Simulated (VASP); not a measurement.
# ZnF2 (P4_2/mnm) in VASP: further runs

ZnF2 is run at these levels: r2SCAN; tasks: single point.

Program: VASP 6.6.1. These are calculated values, not measurements. Logs are shortened: lines on timing, memory, paths and dates and some standing lists are left out, and cuts for length are marked.

## Step 1: The cell of the first run

Symmetry: P4_2/mnm, No. 136, tetragonal system. The conventional cell has a = 4.797 Å, b = 4.797 Å, c = 3.072 Å, α = 90.00°, β = 90.00°, γ = 90.00°. Zn (site symmetry mmm) has 6 F at 2.03 to 2.06 Å within 2.7 Å. F (site symmetry m2m) has 3 Zn at 2.03 to 2.06 Å and 1 F at 2.67 Å within 2.7 Å.

## Step 2: Single point, r2SCAN (biaxial strain in the a-b plane: +2.0 %, then relaxed in part)

POSCAR reads:

```
ZnF2
1.0
    4.7965565227      0.0000000000      0.0000000000
    0.0000000000      4.7965565227      0.0000000000
    0.0000000000      0.0000000000      3.0717708683
Zn F
2 4
Direct
    0.5000000000      0.5000000000      0.5000000000
    0.0000000000      0.0000000000      0.0000000000
    0.6964608951      0.6964608951      0.0000000000
    0.8035391049      0.1964608951      0.5000000000
    0.3035391049      0.3035391049      0.0000000000
    0.1964608951      0.8035391049      0.5000000000
```

INCAR.step1 reads:

```
SYSTEM = ZnF2
  ALGO = Normal
  EDIFF = 1E-5
  ENCUT = 660
  GGA = PE
  GGA_COMPAT = .FALSE.
  ISMEAR = 0
  LASPH = .TRUE.
  LCHARG = .FALSE.
  LREAL = .FALSE.
  LWAVE = .TRUE.
  NBANDS = 35
  NELM = 120
  PREC = Accurate
  SIGMA = 0.02
```

INCAR.step2 reads:

```
SYSTEM = ZnF2
  ALGO = Normal
  EDIFF = 1E-6
  ENCUT = 660
  GGA_COMPAT = .FALSE.
  ISIF = 2
  ISMEAR = 0
  ISTART = 1
  LASPH = .TRUE.
  LCHARG = .TRUE.
  LELF = .TRUE.
  LMIXTAU = .TRUE.
  LREAL = .FALSE.
  LVHAR = .TRUE.
  LWAVE = .FALSE.
  METAGGA = R2SCAN
  NBANDS = 35
  NELM = 120
  PREC = Accurate
  SIGMA = 0.02
```

KPOINTS reads:

```
k-points
0
G
  6 6 8
  0 0 0
```

Potentials or basis: VASP PAW PBE potentials, release 64 (Zn, F).

Started as:

```bash
> cat potpaw_PBE.64/Zn/POTCAR potpaw_PBE.64/F/POTCAR > POTCAR
> cp INCAR.step1 INCAR
> mpirun -np 1 vasp_std > vasp.out
> cp INCAR.step2 INCAR
> mpirun -np 1 vasp_std > vasp.out
```

OUTCAR:

```text
SYSTEM = ZnF2
   EDIFF = 1E-6
   ENCUT = 660
   ISIF = 2
   ISMEAR = 0
   ISTART = 1
   LASPH = .TRUE.
   LREAL = .FALSE.
   METAGGA = R2SCAN
   NELM = 120
   PREC = Accurate

 ion  position               nearest neighbor table
   1  0.500  0.500  0.500-   3 2.03   5 2.03   3 2.03   5 2.03   4 2.06   6 2.06
   2  0.000  0.000  0.000-   4 2.03   6 2.03   4 2.03   6 2.03   5 2.06   3 2.06
   3  0.696  0.696  0.000-   1 2.03   1 2.03   2 2.06
   4  0.804  0.196  0.500-   2 2.03   2 2.03   1 2.06
   5  0.304  0.304  0.000-   1 2.03   1 2.03   2 2.06
   6  0.196  0.804  0.500-   2 2.03   2 2.03   1 2.06

  LATTYP: Found a simple tetragonal cell.
 ALAT       =     4.7965565227
 C/A-ratio  =     0.6404116899

  Lattice vectors:

 A1 = (   4.7965565227,   0.0000000000,   0.0000000000)
 A2 = (   0.0000000000,   4.7965565227,   0.0000000000)
 A3 = (   0.0000000000,   0.0000000000,   3.0717708683)

Analysis of symmetry for initial positions (statically):
=====================================================================
 Subroutine PRICEL returns:
 Original cell was already a primitive cell.

 Routine SETGRP: Setting up the symmetry group for a
 simple tetragonal supercell.

 Subroutine GETGRP returns: Found 16 space group operations
 (whereof  8 operations were pure point group operations)
 out of a pool of 16 trial point group operations.

The static configuration has the point symmetry D_2h.
 The point group associated with its full space group is D_4h.

Analysis of symmetry for dynamics (positions and initial velocities):
=====================================================================
 Subroutine PRICEL returns:
 Original cell was already a primitive cell.

 Routine SETGRP: Setting up the symmetry group for a
 simple tetragonal supercell.

 Subroutine GETGRP returns: Found 16 space group operations
 (whereof  8 operations were pure point group operations)
 out of a pool of 16 trial point group operations.

The dynamic configuration has the point symmetry D_2h.
 The point group associated with its full space group is D_4h.

 Subroutine INISYM returns: Found 16 space group operations
 (whereof  8 operations are pure point group operations),
 and found     1 'primitive' translations

----------------------------------------------------------------------------------------

                                     Primitive cell

  volume of cell :      70.6721

  direct lattice vectors                    reciprocal lattice vectors
     4.796556523  0.000000000  0.000000000     0.208482897  0.000000000  0.000000000
     0.000000000  4.796556523  0.000000000     0.000000000  0.208482897  0.000000000
     0.000000000  0.000000000  3.071770868     0.000000000  0.000000000  0.325545115

  length of vectors
     4.796556523  4.796556523  3.071770868     0.208482897  0.208482897  0.325545115

  position of ions in fractional coordinates (direct lattice)
     0.500000000  0.500000000  0.500000000
     0.000000000  0.000000000  0.000000000
     0.696460895  0.696460895  0.000000000
     0.803539105  0.196460895  0.500000000
     0.303539105  0.303539105  0.000000000
     0.196460895  0.803539105  0.500000000

  ion indices of the primitive-cell ions
   primitive index   ion index
                 1           1
                 2           2
                 3           3
                 4           4
                 5           5
                 6           6

----------------------------------------------------------------------------------------

 KPOINTS: k-points

Automatic generation of k-mesh.
 Grid dimensions read from file:
 generate k-points for:    6    6    8

 Generating k-lattice:

  Cartesian coordinates                     Fractional coordinates (reciprocal lattice)
     0.034747150  0.000000000  0.000000000     0.166666667  0.000000000  0.000000000
     0.000000000  0.034747150  0.000000000     0.000000000  0.166666667  0.000000000
     0.000000000  0.000000000  0.040693139     0.000000000  0.000000000  0.125000000

  Length of vectors
     0.034747150  0.034747150  0.040693139

  Shift w.r.t. Gamma in fractional coordinates (k-lattice)
     0.000000000  0.000000000  0.000000000

 Subroutine IBZKPT returns following result:
 ===========================================

 Found     50 irreducible k-points:

 Following reciprocal coordinates:
            Coordinates               Weight
  0.000000  0.000000  0.000000      1.000000
  0.166667  0.000000  0.000000      4.000000
  0.333333  0.000000  0.000000      4.000000
  0.500000  0.000000  0.000000      2.000000
  0.166667  0.166667  0.000000      4.000000
  0.333333  0.166667  0.000000      8.000000
[... 16 lines left out ...]
  0.333333  0.000000  0.250000      8.000000
  0.500000  0.000000  0.250000      4.000000
 [... further k-points ...]
   k-points           NKPTS =     50   k-points in BZ     NKDIM =     50   number of bands    NBANDS=     35
   number of dos      NEDOS =    301   number of ions     NIONS =      6
   total plane-waves  NPLWV =  44800
   dimension x,y,z NGX =    40 NGY =   40 NGZ =   28
   dimension x,y,z NGXF=    80 NGYF=   80 NGZF=   56
   ions per type =               2   4
   NGX,Y,Z   is equivalent  to a cutoff of  13.86, 13.86, 15.15 a.u.
   NGXF,Y,Z  is equivalent  to a cutoff of  27.73, 27.73, 30.31 a.u.
 SYSTEM =  ZnF2
   PREC   = accura    normal or accurate (medium, high low for compatibility)
   ISTART =      1    job   : 0-new  1-cont  2-samecut
   ICHARG =      0    charge: 1-file 2-atom 10-const
   ISPIN  =      1    spin polarized calculation?
   LNONCOLLINEAR =      F non collinear calculations
   LSORBIT =      F    spin-orbit coupling
   LASPH  =      T    aspherical Exc in radial PAW
   ENCUT  =  660.0 eV  48.51 Ry    6.96 a.u.  10.05 10.05  6.43*2*pi/ulx,y,z
   NELM   =    120;   NELMIN=  2; NELMDL=  0     # of ELM steps
   EDIFF  = 0.1E-05   stopping-criterion for ELM
   LREAL  =      F    real-space projection
   EDIFFG = 0.1E-04   stopping-criterion for IOM
   NSW    =      0    number of steps for IOM
   IBRION =     -1    ionic relax: 0-MD 1-quasi-New 2-CG
   NFREE  =      0    steps in history (QN), initial steepest desc. (CG)
   ISIF   =      2    stress and relaxation
   ISYM   =      2    0-nonsym 1-usesym 2-fastsym
   POTIM  = 0.5000    time-step for ionic-motion
   TEBEG  =    0.0;   TEEND  =   0.0 temperature during run
   PSTRESS=    0.0 pullay stress
   NELECT =      52.0000    total number of electrons
   NUPDOWN=      -1.0000    fix difference up-down
   EMIN   =  10.00;   EMAX   =-10.00  energy-range for DOS
   EFERMI =   0.00;   METHOD = LEGACY
   ISMEAR =     0;   SIGMA  =   0.02  broadening in eV -4-tet -1-fermi 0-gaus
   EFERMI_NEDOS =   21; number of points for ismear=-14 and -15
   IALGO  =     38    algorithm
   IMIX   =      4    mixing-type and parameters
     AMIX     =   0.40;   BMIX     =  1.00
     AMIX_MAG =   1.60;   BMIX_MAG =  1.00
  volume/ion in A,a.u.               =      11.78        79.49
  Fermi-wavevector in a.u.,A,eV,Ry     =   1.477951  2.792922 29.719728  2.184338
  Thomas-Fermi vector in A             =   2.592292
   LORBIT       =      0    0 simple, 1 ext, 2 COOP (PROOUT), +10 PAW based schemes
   METAGGA = R2SCAN    functional components
   LHFCALC =     F    Hartree Fock is set to
   AEXX    =    0.0000 exact exchange contribution
   IVDW    =     0    specifies the selected vdW correction
   LEPSILON=     F    determine dielectric tensor
   LRPA    =     F    only Hartree local field effects (RPA)
 non-spin polarized calculation
 Gauss-broadening in eV      SIGMA  =   0.02
  energy-cutoff  :      660.00
  volume of cell :       70.67
 maximum number of plane-waves:      2745
   NGX = 21   NGY = 21   NGZ = 13

 number of electron      51.9999999 magnetization

 Free energy of the ion-electron system (eV)
  ---------------------------------------------------
  ext. energy  EPLUGINS =         0.00000000
  ---------------------------------------------------
  free energy    TOTEN  =       -45.66793182 eV

  energy without entropy =      -45.66793182  energy(sigma->0) =      -45.66793182

 E-fermi :  -1.7468     XC(G=0): -10.8351

 val. band max:       -1.9131016873   @ k =   0.0000   0.0000   0.0000
 cond. band min:       2.3662857291   @ k =   0.0000   0.0000   0.0000
 fundamental gap:      4.2793874163
 Fermi energy:        -1.7467641624

 k-point     1 :       0.0000    0.0000    0.0000
  band No.  band energies     occupation
      1     -24.8181      2.00000
      2     -24.1348      2.00000
      3     -24.1348      2.00000
      4     -24.0928      2.00000
      5      -7.9790      2.00000
      6      -7.1635      2.00000
[... 27 lines left out ...]
     34      13.8974      0.00000
     35      13.8974      0.00000

 k-point     2 :       0.1667    0.0000    0.0000
  band No.  band energies     occupation
      1     -24.7806      2.00000
      2     -24.2176      2.00000
      3     -24.1258      2.00000
      4     -24.0608      2.00000
      5      -7.8553      2.00000
      6      -7.1270      2.00000
[... 27 lines left out ...]
     34      14.4076      0.00000
     35      14.5714      0.00000

 k-point     3 :       0.3333    0.0000    0.0000
  band No.  band energies     occupation
      1     -24.6757      2.00000
      2     -24.3611      2.00000
      3     -24.1024      2.00000
      4     -24.0546      2.00000
      5      -7.5286      2.00000
      6      -7.0621      2.00000
[... 27 lines left out ...]
     34      14.9669      0.00000
     35      15.4915      0.00000

 k-point     4 :       0.5000    0.0000    0.0000
  band No.  band energies     occupation
      1     -24.5252      2.00000
      2     -24.5252      2.00000
      3     -24.0739      2.00000
      4     -24.0739      2.00000
      5      -7.1686      2.00000
      6      -7.1686      2.00000
[... 27 lines left out ...]
     34      14.3646      0.00000
     35      16.3631      0.00000

 k-point     5 :       0.1667    0.1667    0.0000
  band No.  band energies     occupation
      1     -24.7452      2.00000
      2     -24.2473      2.00000
      3     -24.1434      2.00000
      4     -24.0531      2.00000
      5      -7.7767      2.00000
      6      -7.0827      2.00000
[... 638 lines left out ...]
 k-point    22 :       0.1667    0.0000    0.2500
  band No.  band energies     occupation
      1     -24.6031      2.00000
      2     -24.1779      2.00000
      3     -24.1018      2.00000
      4     -24.0753      2.00000
      5      -7.3975      2.00000
      6      -6.9083      2.00000
[... 27 lines left out ...]
     34      13.6158      0.00000
     35      13.7354      0.00000

 k-point    23 :       0.3333    0.0000    0.2500
  band No.  band energies     occupation
      1     -24.5212      2.00000
      2     -24.2822      2.00000
      3     -24.0903      2.00000
      4     -24.0686      2.00000
      5      -7.1569      2.00000
      6      -6.7556      2.00000
[... 27 lines left out ...]
     34      13.5019      0.00000
     35      14.0265      0.00000

 k-point    24 :       0.5000    0.0000    0.2500
  band No.  band energies     occupation
      1     -24.4054      2.00000
      2     -24.4054      2.00000
      3     -24.0768      2.00000
      4     -24.0768      2.00000
      5      -6.8479      2.00000
      6      -6.8479      2.00000
[... 27 lines left out ...]
     34      13.0946      0.00000
     35      15.2462      0.00000

 [... further k-points ...]
[... 5 lines left out ...]
  --------------------------------------------------------------------------------------
  -------------------------------------------------------------------------------------
  Total       -1.1181997     -1.1181997      0.2860218      0.0000000      0.0000000      0.0000000
  in kB      -25.3502355    -25.3502355      6.4842794      0.0000000      0.0000000      0.0000000
  external PRESSURE =     -14.7387305 kB  Pullay stress =       0.0000000 kB

 VOLUME and BASIS-vectors are now :
 -----------------------------------------------------------------------------
  energy-cutoff  :      660.00
  volume of cell :       70.67
      direct lattice vectors                 reciprocal lattice vectors
     4.796556523  0.000000000  0.000000000     0.208482897  0.000000000  0.000000000
     0.000000000  4.796556523  0.000000000     0.000000000  0.208482897  0.000000000
     0.000000000  0.000000000  3.071770868     0.000000000  0.000000000  0.325545115

 POSITION                                       TOTAL-FORCE (eV/Angst)
 -----------------------------------------------------------------------------------
      2.39828      2.39828      1.53589         0.000000      0.000000      0.000000
      0.00000      0.00000      0.00000         0.000000      0.000000      0.000000
      3.34061      3.34061      0.00000         0.021818      0.021818      0.000000
      3.85422      0.94234      1.53589        -0.021818      0.021818      0.000000
      1.45594      1.45594      0.00000        -0.021818     -0.021818     -0.000000
      0.94234      3.85422      1.53589         0.021818     -0.021818     -0.000000
 -----------------------------------------------------------------------------------
    total drift:                               -0.000000      0.000000      0.000000

  FREE ENERGIE OF THE ION-ELECTRON SYSTEM (eV)
  ---------------------------------------------------
  free  energy   TOTEN  =       -45.6679318175 eV

  energy  without entropy=      -45.6679318175  energy(sigma->0) =      -45.66793182
```

Wall time 9.3 min (1 thread of Intel Xeon Platinum 8259CL at 2.50GHz (Skylake/Cascade Lake), shared host); peak memory 0.3 GiB.

What came out:

| Quantity | Value |
| --- | --- |
| Free energy | -45.6679 eV |
| Pressure | -1.5 GPa |
| Largest force | 0.031 eV/Å |
| Band gap on the k mesh | 4.28 eV |

Forces in eV/Å, atoms in the order of the input:
```
Zn   0.000  0.000  0.000
Zn   0.000  0.000  0.000
F    0.022  0.022  0.000
F   -0.022  0.022  0.000
F   -0.022 -0.022  0.000
F    0.022 -0.022  0.000
```

Caveat: the cell differs from its parent crystal (biaxial strain in the a-b plane: +2.0 %, then relaxed in part); the PAW data sets were made with another functional, which shifts forces and pressure a little. A k mesh can miss the band edges.

## Step 3: Single point, r2SCAN

POSCAR is that of step 2.

INCAR.step1 reads:

```
PREC = Accurate
ENCUT = 660
ISMEAR = 0
SIGMA = 0.02
LREAL = False
LASPH = True
NELM = 120
NBANDS = 35
GGA = PE
ALGO = Normal
EDIFF = 1E-5
LWAVE = True
LCHARG = False
GGA_COMPAT = False
```

INCAR.step2 reads:

```
PREC = Accurate
ENCUT = 660
EDIFF = 1E-6
ISMEAR = 0
SIGMA = 0.02
LREAL = False
LASPH = True
NELM = 120
ALGO = Normal
ISIF = 2
LWAVE = False
LCHARG = False
METAGGA = R2SCAN
LMIXTAU = True
NBANDS = 35
ISTART = 1
GGA_COMPAT = False
```

KPOINTS reads:

```
regular mesh
0
Gamma
  6 6 8
```

Potentials or basis: VASP PAW PBE potentials, release 64 (Zn, F).

Started as:

```bash
> cat potpaw_PBE.64/Zn/POTCAR potpaw_PBE.64/F/POTCAR > POTCAR
> cp INCAR.step1 INCAR
> mpirun -np 1 vasp_std > vasp.out
> cp INCAR.step2 INCAR
> mpirun -np 1 vasp_std > vasp.out
```

Wall time 8.1 min (1 thread of Intel Xeon Platinum 8259CL at 2.50GHz (Skylake/Cascade Lake), shared host); peak memory 0.3 GiB.

It converged, with:

```
Free energy            : -45.6679 eV
Pressure               : -1.5 GPa
Largest force          : 0.031 eV/Å
Band gap on the k mesh : 4.28 eV
```

Forces on the atoms (eV/Å):
```
Zn   0.000  0.000  0.000
Zn   0.000  0.000  0.000
F    0.022  0.022  0.000
F   -0.022  0.022  0.000
F   -0.022 -0.022  0.000
F    0.022 -0.022  0.000
```

Stress tensor (GPa, compression positive):
```
-2.54  0.00  0.00
 0.00 -2.54  0.00
 0.00  0.00  0.65
```

Levels at points of the mesh, in eV from the valence-band top:
```csv
k point,band 23,band 24,band 25,band 26,band 27,band 28,band 29,band 30
"(0.00, 0.00, 0.00)",-1.16,-0.22,-0.22,0.00,4.28,10.24,10.57,10.57
"(0.50, 0.00, 0.00)",-0.64,-0.64,-0.29,-0.29,6.82,6.82,11.52,11.52
"(0.50, 0.50, 0.00)",-1.24,-1.24,-0.24,-0.24,7.77,7.77,9.95,9.95
"(0.00, 0.00, 0.50)",-1.28,-1.28,-1.03,-1.03,9.24,9.24,12.65,12.65
"(0.50, 0.00, 0.50)",-1.29,-1.29,-0.01,-0.01,9.73,9.73,11.17,11.17
"(0.50, 0.50, 0.50)",-1.03,-1.03,-0.81,-0.81,9.03,9.03,12.29,12.29
```

Caveat: the PAW data sets were made with another functional, which shifts forces and pressure a little.

## Step 4: Single point, r2SCAN (biaxial strain in the a-b plane: +2.0 %)

POSCAR reads:

```
ZnF2
1.0
    4.7965565227      0.0000000000      0.0000000000
    0.0000000000      4.7965565227      0.0000000000
    0.0000000000      0.0000000000      3.0898220766
Zn F
2 4
Direct
    0.5000000000      0.5000000000      0.5000000000
    0.0000000000      0.0000000000      0.0000000000
    0.6967735411      0.6967735411      0.0000000000
    0.8032264589      0.1967735411      0.5000000000
    0.3032264589      0.3032264589      0.0000000000
    0.1967735411      0.8032264589      0.5000000000
```

INCAR.step1 reads:

```
SYSTEM = ZnF2
PREC = Accurate ; ENCUT = 660
ISMEAR = 0 ; SIGMA = 0.02
LREAL = .FALSE. ; LASPH = .TRUE.
NELM = 120 ; NBANDS = 35
GGA = PE ; ALGO = Normal
EDIFF = 1E-5 ; LWAVE = .TRUE.
LCHARG = .FALSE. ; GGA_COMPAT = .FALSE.
```

INCAR.step2 reads:

```
SYSTEM = ZnF2
PREC = Accurate ; ENCUT = 660
EDIFF = 1E-6 ; ISMEAR = 0
SIGMA = 0.02 ; LREAL = .FALSE.
LASPH = .TRUE. ; NELM = 120
ALGO = Normal ; ISIF = 2
LWAVE = .FALSE. ; LCHARG = .FALSE.
METAGGA = R2SCAN ; LMIXTAU = .TRUE.
NBANDS = 35 ; ISTART = 1
GGA_COMPAT = .FALSE.
```

KPOINTS reads:

```
regular mesh
0
G
  6 6 8
  0 0 0
```

Started as:

```bash
> cat potpaw_PBE.64/Zn/POTCAR potpaw_PBE.64/F/POTCAR > POTCAR
> cp INCAR.step1 INCAR
> mpirun -np 1 vasp_std > vasp.out
> cp INCAR.step2 INCAR
> mpirun -np 1 vasp_std > vasp.out
```

Wall time 8.3 min (1 thread of Intel Xeon Platinum 8259CL at 2.50GHz (Skylake/Cascade Lake), shared host); peak memory 0.3 GiB.

Results (log left out):

| Item | Value |
| --- | --- |
| Free energy | -45.6690 eV |
| Pressure | -2.3 GPa |
| Largest force | 0.005 eV/Å |
| Band gap on the k mesh | 4.24 eV |

Forces in eV/Å, atoms in the order of the input:
```
Zn   0.000  0.000  0.000
Zn   0.000  0.000  0.000
F   -0.004 -0.004  0.000
F    0.004 -0.004  0.000
F    0.004  0.004  0.000
F   -0.004  0.004  0.000
```

Stress tensor (GPa, compression positive):
```
-3.12  0.00  0.00
 0.00 -3.12  0.00
 0.00  0.00 -0.71
```

Levels at points of the mesh, in eV from the valence-band top:
| k point | band 23 | band 24 | band 25 | band 26 | band 27 | band 28 | band 29 | band 30 |
| --- | --- | --- | --- | --- | --- | --- | --- | --- |
| (0.00, 0.00, 0.00) | -1.15 | -0.25 | -0.25 | 0.00 | 4.24 | 10.18 | 10.54 | 10.54 |
| (0.50, 0.00, 0.00) | -0.64 | -0.64 | -0.32 | -0.32 | 6.79 | 6.79 | 11.48 | 11.48 |
| (0.50, 0.50, 0.00) | -1.23 | -1.23 | -0.26 | -0.26 | 7.73 | 7.73 | 9.93 | 9.93 |
| (0.00, 0.00, 0.50) | -1.27 | -1.27 | -1.06 | -1.06 | 9.16 | 9.16 | 12.62 | 12.62 |
| (0.50, 0.00, 0.50) | -1.29 | -1.29 | -0.02 | -0.02 | 9.65 | 9.65 | 11.14 | 11.14 |
| (0.50, 0.50, 0.50) | -1.06 | -1.06 | -0.80 | -0.80 | 8.96 | 8.96 | 12.28 | 12.28 |

Caveat: the cell differs from its parent crystal (biaxial strain in the a-b plane: +2.0 %); the PAW data sets were made with another functional, which shifts forces and pressure a little. A k mesh can miss the band edges.
